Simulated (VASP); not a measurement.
A run of VASP 6.6.1:

INCAR

```
SYSTEM = AlP
  PREC = Accurate
  ENCUT = 400
  EDIFF = 1E-6
  ISMEAR = 0
  SIGMA = 0.02
  LREAL = .False.
  LASPH = .True.
  NELM = 120
  ALGO = Normal
  ISIF = 2
  LWAVE = .False.
  LCHARG = .True.
  LDIPOL = .True.
  IDIPOL = 3
  DIPOL = 0.5 0.5 0.500
  LELF = .True.
  LVHAR = .True.
  LVACPOTAV = .True.
  NBANDS = 11
  GGA_COMPAT = .False.
  NELMDL = -8
```

KPOINTS

```
regular mesh
0
Gamma
  9 9 1
  0 0 0
```

POSCAR

```
AlP
1.0
    3.7140000000      0.0000000000      0.0000000000
   -1.8570000000      3.2164183497      0.0000000000
    0.0000000000      0.0000000000     28.0000000000
Al P
1 1
Direct
    0.3333333333      0.6666666667      0.5101964286
    0.6666666667      0.3333333333      0.4898035714
```

Potentials or basis: VASP PAW LDA potentials, release 64 (Al, P).

Run with:

```sh
$ cat potpaw_LDA.64/Al/POTCAR potpaw_LDA.64/P/POTCAR > POTCAR
$ mpirun -np 1 vasp_std > vasp.out
```

Hardware: 1 thread of Intel Xeon 8481C, on a shared host.

Problem. How long does it take, and how much memory?

Solution. Wall time 47 s on 1 thread of Intel Xeon 8481C, with other jobs on the host, peak memory 0.25 GiB. Counts: scf iterations 25, k points 12.
